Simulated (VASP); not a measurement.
# PtSe2 (C2/m) in VASP: a series of runs, part 4 of 4

VASP 6.6.1. Earlier steps stand in the parts before.

## Step 5: Single point, PBEsol+D3(BJ) (normal strain along x -0.0750, normal strain along y +0.1500)

The input, INCAR:

```
SYSTEM = PtSe2
PREC = Accurate
ENCUT = 520
EDIFF = 1E-7
ISMEAR = 0
SIGMA = 0.15
LREAL = .False.
LASPH = .True.
NELM = 100
ALGO = Normal
ISIF = 2
LWAVE = .False.
LCHARG = .True.
GGA = PS
IVDW = 12
LELF = .True.
LVHAR = .True.
NBANDS = 18
```

The input, KPOINTS:

```
regular mesh
0
Gamma
  12 12 8
  0 0 0
```

The input, POSCAR:

```
PtSe2
1.0
    3.4584497593      0.0000000000      0.0000000000
   -1.7292248796      3.7236444882      0.0000000000
    0.0000000000      0.0000000000      4.6296715343
Pt Se
1 2
Direct
    0.0000000000      0.0000000000      0.0000000000
    0.3333333333      0.6666666667      0.2721511594
    0.6666666667      0.3333333333      0.7278488406
```

Potentials or basis: VASP PAW PBE potentials, release 64 (Pt, Se).

Command:

```console
cat potpaw_PBE.64/Pt/POTCAR potpaw_PBE.64/Se/POTCAR > POTCAR
mpirun -np 1 vasp_std > vasp.out
```

OUTCAR:

```text
SYSTEM = PtSe2
   PREC = Accurate
   ENCUT = 520
   EDIFF = 1E-7
   ISMEAR = 0
   LREAL = .False.
   LASPH = .True.
   NELM = 100
   ISIF = 2
   GGA = PS
   IVDW = 12
 IVDW          = 12

 ion  position               nearest neighbor table
   1  0.000  0.000  0.000-   2 2.47   3 2.47   3 2.47   2 2.47   3 2.78   2 2.78
   2  0.333  0.667  0.272-   1 2.47   1 2.47   1 2.78
   3  0.667  0.333  0.728-   1 2.47   1 2.47   1 2.78

  LATTYP: Found a base centered orthorhombic cell.
 ALAT       =     3.4584497593
 B/A-ratio  =     2.1533604634
 C/A-ratio  =     1.3386551364

  Lattice vectors:

 A1 = (   1.7292248796,  -3.7236444882,   0.0000000000)
 A2 = (   1.7292248797,   3.7236444882,   0.0000000000)
 A3 = (   0.0000000000,   0.0000000000,   4.6296715343)

Analysis of symmetry for initial positions (statically):
=====================================================================
 Subroutine PRICEL returns:
 Original cell was already a primitive cell.

 Routine SETGRP: Setting up the symmetry group for a
 base centered orthorhombic supercell.

 Subroutine GETGRP returns: Found  4 space group operations
 (whereof  4 operations were pure point group operations)
 out of a pool of  8 trial point group operations.

The static configuration has the point symmetry C_2h.

Analysis of symmetry for dynamics (positions and initial velocities):
=====================================================================
 Subroutine PRICEL returns:
 Original cell was already a primitive cell.

 Routine SETGRP: Setting up the symmetry group for a
 base centered orthorhombic supercell.

 Subroutine GETGRP returns: Found  4 space group operations
 (whereof  4 operations were pure point group operations)
 out of a pool of  8 trial point group operations.

The dynamic configuration has the point symmetry C_2h.

 Subroutine INISYM returns: Found  4 space group operations
 (whereof  4 operations are pure point group operations),
 and found     1 'primitive' translations

----------------------------------------------------------------------------------------

                                     Primitive cell

  volume of cell :      59.6211

  direct lattice vectors                    reciprocal lattice vectors
     3.458449759  0.000000000  0.000000000     0.289146892  0.134277051  0.000000000
    -1.729224880  3.723644488  0.000000000     0.000000000  0.268554102  0.000000000
     0.000000000  0.000000000  4.629671534     0.000000000  0.000000000  0.215998045

  length of vectors
     3.458449759  4.105575107  4.629671534     0.318804410  0.268554102  0.215998045

  position of ions in fractional coordinates (direct lattice)
     0.000000000  0.000000000  0.000000000
     0.333333333  0.666666667  0.272151159
     0.666666667  0.333333333  0.727848841

  ion indices of the primitive-cell ions
   primitive index   ion index
                 1           1
                 2           2
                 3           3

----------------------------------------------------------------------------------------

 KPOINTS: regular mesh

Automatic generation of k-mesh.
 Grid dimensions read from file:
 generate k-points for:   12   12    8

 Generating k-lattice:

  Cartesian coordinates                     Fractional coordinates (reciprocal lattice)
     0.024095574  0.011189754  0.000000000     0.083333333  0.000000000  0.000000000
     0.000000000  0.022379508  0.000000000     0.000000000  0.083333333  0.000000000
     0.000000000  0.000000000  0.026999756     0.000000000  0.000000000  0.125000000

  Length of vectors
     0.026567034  0.022379508  0.026999756

  Shift w.r.t. Gamma in fractional coordinates (k-lattice)
     0.000000000  0.000000000  0.000000000

 Subroutine IBZKPT returns following result:
 ===========================================

 Found    320 irreducible k-points:

 Following reciprocal coordinates:
            Coordinates               Weight
  0.000000  0.000000  0.000000      1.000000
  0.083333  0.000000  0.000000      4.000000
  0.166667  0.000000  0.000000      4.000000
  0.250000  0.000000  0.000000      4.000000
  0.333333  0.000000  0.000000      4.000000
  0.416667  0.000000  0.000000      4.000000
[... 16 lines left out ...]
  0.333333  0.166667  0.000000      4.000000
  0.416667  0.166667  0.000000      4.000000
 [... further k-points ...]
   k-points           NKPTS =    320   k-points in BZ     NKDIM =    320   number of bands    NBANDS=     18
   number of dos      NEDOS =    301   number of ions     NIONS =      3
   total plane-waves  NPLWV =  32256
   dimension x,y,z NGX =    28 NGY =   32 NGZ =   36
   dimension x,y,z NGXF=    56 NGYF=   64 NGZF=   72
   ions per type =               1   2
   NGX,Y,Z   is equivalent  to a cutoff of  13.46, 12.96, 12.93 a.u.
   NGXF,Y,Z  is equivalent  to a cutoff of  26.92, 25.92, 25.85 a.u.
 SYSTEM =  PtSe2
   PREC   = accura    normal or accurate (medium, high low for compatibility)
   ISTART =      0    job   : 0-new  1-cont  2-samecut
   ICHARG =      2    charge: 1-file 2-atom 10-const
   ISPIN  =      1    spin polarized calculation?
   LNONCOLLINEAR =      F non collinear calculations
   LSORBIT =      F    spin-orbit coupling
   LASPH  =      T    aspherical Exc in radial PAW
   ENCUT  =  520.0 eV  38.22 Ry    6.18 a.u.   6.43  7.63  8.61*2*pi/ulx,y,z
   NELM   =    100;   NELMIN=  2; NELMDL= -5     # of ELM steps
   EDIFF  = 0.1E-06   stopping-criterion for ELM
   LREAL  =      F    real-space projection
   EDIFFG = 0.1E-05   stopping-criterion for IOM
   NSW    =      0    number of steps for IOM
   IBRION =     -1    ionic relax: 0-MD 1-quasi-New 2-CG
   NFREE  =      0    steps in history (QN), initial steepest desc. (CG)
   ISIF   =      2    stress and relaxation
   ISYM   =      2    0-nonsym 1-usesym 2-fastsym
   POTIM  = 0.5000    time-step for ionic-motion
   TEBEG  =    0.0;   TEEND  =   0.0 temperature during run
   PSTRESS=    0.0 pullay stress
   NELECT =      22.0000    total number of electrons
   NUPDOWN=      -1.0000    fix difference up-down
   EMIN   =  10.00;   EMAX   =-10.00  energy-range for DOS
   EFERMI =   0.00;   METHOD = LEGACY
   ISMEAR =     0;   SIGMA  =   0.15  broadening in eV -4-tet -1-fermi 0-gaus
   EFERMI_NEDOS =   21; number of points for ismear=-14 and -15
   IALGO  =     38    algorithm
   IMIX   =      4    mixing-type and parameters
     AMIX     =   0.40;   BMIX     =  1.00
     AMIX_MAG =   1.60;   BMIX_MAG =  1.00
  volume/ion in A,a.u.               =      19.87       134.11
  Fermi-wavevector in a.u.,A,eV,Ry     =   1.174219  2.218952 18.759580  1.378790
  Thomas-Fermi vector in A             =   2.310620
   LORBIT       =      0    0 simple, 1 ext, 2 COOP (PROOUT), +10 PAW based schemes
   GGA     = PS    functional components
   LHFCALC =     F    Hartree Fock is set to
   AEXX    =    0.0000 exact exchange contribution
   IVDW    =    12    specifies the selected vdW correction
   LEPSILON=     F    determine dielectric tensor
   LRPA    =     F    only Hartree local field effects (RPA)
 non-spin polarized calculation
 Gauss-broadening in eV      SIGMA  =   0.15
  energy-cutoff  :      520.00
  volume of cell :       59.62
 maximum number of plane-waves:      1628
 NGX is ok and might be reduce to    28

 number of electron      21.9999996 magnetization

 Free energy of the ion-electron system (eV)
  ---------------------------------------------------
  ext. energy  EPLUGINS =         0.00000000
  ---------------------------------------------------
  free energy    TOTEN  =       -15.29815309 eV

  energy without entropy =      -15.28345888  energy(sigma->0) =      -15.29080599

 E-fermi :   6.2666     XC(G=0): -11.0052

 val. band max:        6.2612593904   @ k =  -0.4167   0.0833   0.2500
 cond. band min:       6.2678561458   @ k =  -0.2500   0.0833   0.5000
 fundamental gap:      0.0065967553
 Fermi energy:         6.2665599918

 k-point     1 :       0.0000    0.0000    0.0000
  band No.  band energies     occupation
      1      -9.2254      2.00000
      2      -5.9442      2.00000
      3      -0.5170      2.00000
      4       0.2928      2.00000
      5       0.6384      2.00000
      6       2.5435      2.00000
[... 481 lines left out ...]
      5       1.6748      2.00000
      6       1.8538      2.00000
[... 10 lines left out ...]
     17      14.9668      0.00000
     18      15.9137      0.00000

 [... further k-points ...]

------------------------ aborting loop because EDIFF is reached ----------------------------------------

 Edisp (eV)   -1.30926

 E8    (eV) :    -0.8522

  FORCE on cell =-STRESS in cart. coord.  units (eV):
  Direction    XX          YY          ZZ          XY          YZ          ZX
  --------------------------------------------------------------------------------------
  -------------------------------------------------------------------------------------
  Total       2.06072    -6.75774    -0.98021    -0.00000    -1.59460    -0.00000
  in kB      55.37714  -181.59860   -26.34072    -0.00000   -42.85121    -0.00000
  external pressure =      -50.85 kB  Pullay stress =        0.00 kB

 VOLUME and BASIS-vectors are now :
 -----------------------------------------------------------------------------
  energy-cutoff  :      520.00
  volume of cell :       59.62
      direct lattice vectors                 reciprocal lattice vectors
     3.458449759  0.000000000  0.000000000     0.289146892  0.134277051  0.000000000
    -1.729224880  3.723644488  0.000000000     0.000000000  0.268554102  0.000000000
     0.000000000  0.000000000  4.629671534     0.000000000  0.000000000  0.215998045

 POSITION                                       TOTAL-FORCE (eV/Angst)
 -----------------------------------------------------------------------------------
      0.00000      0.00000      0.00000         0.000000      0.000000      0.000000
     -0.00000      2.48243      1.25997        -0.000000     -0.222451     -0.247749
      1.72922      1.24121      3.36970         0.000000      0.222451      0.247749
 -----------------------------------------------------------------------------------
    total drift:                               -0.000000     -0.000000     -0.000000

  FREE ENERGIE OF THE ION-ELECTRON SYSTEM (eV)
  ---------------------------------------------------
  free  energy   TOTEN  =       -16.6074146132 eV

  energy  without entropy=      -16.5927204027  energy(sigma->0) =      -16.60006751
```

stdout:

```text
POSCAR found type information on POSCAR PtSe
 POSCAR found :  2 types and       3 ions
 scaLAPACK will be used
 -----------------------------------------------------------------------------
|                                                                             |
|                                                                             |
|     You enforced a specific xc type in the INCAR file but a different       |
|     I HOPE YOU KNOW WHAT YOU ARE DOING!                                     |
|                                                                             |
 -----------------------------------------------------------------------------

 LDA part: xc-table for (Slater+PW92), standard interpolation
 POSCAR, INCAR and KPOINTS ok, starting setup
 FFT: planning ... GRIDC
 FFT: planning ... GRID_SOFT
 FFT: planning ... GRID
 WAVECAR not read
 entering main loop
```

Wall time 2 min (1 thread of Intel Xeon 6975P-C (Granite Rapids), shared host); peak memory 0.46 GiB.

What came out:

| Property | Result |
| --- | --- |
| Free energy | -16.6074 eV |
| Pressure | -5.1 GPa |
| Largest force | 0.333 eV/Å |
| Band gap on the k mesh | zero (bands 11 and 12 overlap by 0.82 eV) |
| Dispersion energy per atom | -0.436 eV |

Forces on the atoms (eV/Å):
```
Pt   0.000  0.000  0.000
Se   0.000 -0.222 -0.248
Se   0.000  0.222  0.248
```

Caveat: the cell differs from its parent crystal (normal strain along x -0.0750, normal strain along y +0.1500); the stress differs along the axes, from -18 to 6 GPa; the PAW data sets were made with another functional, which shifts forces and pressure a little; spin-orbit coupling is left out, which moves the levels of the heavy elements.

## Step 6: Single point, PBEsol+D3(BJ) (normal strain along x +0.0000, normal strain along y +0.0750)

The input, INCAR:

```
PREC = Accurate
ENCUT = 520
EDIFF = 1E-6
ISMEAR = 0
SIGMA = 0.15
LREAL = False
LASPH = True
NELM = 100
ALGO = Normal
ISIF = 2
LWAVE = False
LCHARG = False
GGA = PS
IVDW = 12
NBANDS = 18
```

The input, KPOINTS:

```
regular mesh
0
Gamma
  12 12 8
```

The input, POSCAR:

```
PtSe2
1.0
    3.7388646046      0.0000000000      0.0000000000
   -1.8694323023      3.4807981086      0.0000000000
    0.0000000000      0.0000000000      4.6296715343
Pt Se
1 2
Direct
    0.0000000000      0.0000000000      0.0000000000
    0.3333333333      0.6666666667      0.2721511594
    0.6666666667      0.3333333333      0.7278488406
```

Potentials or basis: VASP PAW PBE potentials, release 64 (Pt, Se).

Command:

```console
cat potpaw_PBE.64/Pt/POTCAR potpaw_PBE.64/Se/POTCAR > POTCAR
mpirun -np 1 vasp_std > vasp.out
```

Wall time 89 s (1 thread of Intel Xeon 6975P-C (Granite Rapids), shared host); peak memory 0.46 GiB.

The run converged. Its results:

```yaml
Free_energy: -17.0382 eV
Pressure: -9.2 GPa
Largest_force: 0.582 eV/Å
Band_gap_on_the_k_mesh: zero (bands 11 and 12 overlap by 0.86 eV)
Dispersion_energy_per_atom: -0.431 eV
```

Forces in eV/Å, atoms in the order of the input:
```
Pt   0.000  0.000  0.000
Se   0.000 -0.086 -0.575
Se   0.000  0.086  0.575
```

Stress tensor (GPa, compression positive):
```
 -6.42   0.00   0.00
  0.00 -15.69  -1.91
  0.00  -1.91  -5.62
```

Levels at points of the mesh, in eV from the Fermi level:
```csv
k point,band 8,band 9,band 10,band 11,band 12,band 13,band 14,band 15
"(0.00, 0.00, 0.00)",-2.12,-1.08,-0.74,0.75,0.95,0.96,3.28,3.79
"(0.50, 0.00, 0.00)",-3.10,-3.03,-2.94,-2.67,0.54,2.58,4.82,6.18
"(0.00, 0.50, 0.00)",-3.13,-3.02,-2.97,-2.65,0.36,2.78,5.47,6.94
"(0.00, 0.00, 0.50)",-2.70,-1.86,-1.66,-1.65,2.17,2.47,4.99,6.04
"(0.50, 0.00, 0.50)",-2.91,-2.65,-2.52,-0.92,0.41,1.36,5.16,5.20
"(0.00, 0.50, 0.50)",-2.97,-2.91,-2.01,-0.60,0.66,1.31,5.20,5.23
```

Caveat: the cell differs from its parent crystal (normal strain along x +0.0000, normal strain along y +0.0750); the stress differs along the axes, from -16 to -6 GPa; the PAW data sets were made with another functional, which shifts forces and pressure a little; spin-orbit coupling is left out, which moves the levels of the heavy elements.

## Step 7: Summary

```csv
cell,gap on the mesh (eV),pressure (GPa),largest force (eV/Å)
"a = 4.019, b = 3.607, c = 4.630 Å, angles 90.0, 90.0, 123.9°, 3 atoms",none,3.5,0.96
"a = 3.458, b = 3.887, c = 4.630 Å, angles 90.0, 90.0, 116.4°, 3 atoms",none,3.0,0.60
"a = 4.300, b = 3.687, c = 4.630 Å, angles 90.0, 90.0, 125.7°, 3 atoms",none,-3.9,0.85
"a = 3.458, b = 4.106, c = 4.630 Å, angles 90.0, 90.0, 114.9°, 3 atoms",none,-5.1,0.33
"a = 3.739, b = 3.951, c = 4.630 Å, angles 90.0, 90.0, 118.2°, 3 atoms",none,-9.2,0.58
```

Alike in all rows: task single point; level PBEsol+D3(BJ); potentials or basis VASP PAW PBE potentials, release 64 (Pt, Se); no spin polarisation; k mesh 12 × 12 × 8; cutoff (eV) 520; smearing gaussian 0.15 eV.

Caveats: the PAW data sets were made with another functional, which shifts forces and pressure a little; spin-orbit coupling is left out, which moves the levels of the heavy elements; the stress differs along the axes, from -11 to 18 GPa (at least some runs); the stress differs along the axes, from -8 to 15 GPa (at least some runs); the stress differs along the axes, from -21 to 11 GPa (at least some runs); the stress differs along the axes, from -18 to 6 GPa (at least some runs); the stress differs along the axes, from -16 to -6 GPa (at least some runs).

Absolute energies hang on the potentials; compare differences alone.

The gap in the log of VASP goes by the Fermi energy; the results here count the filled bands.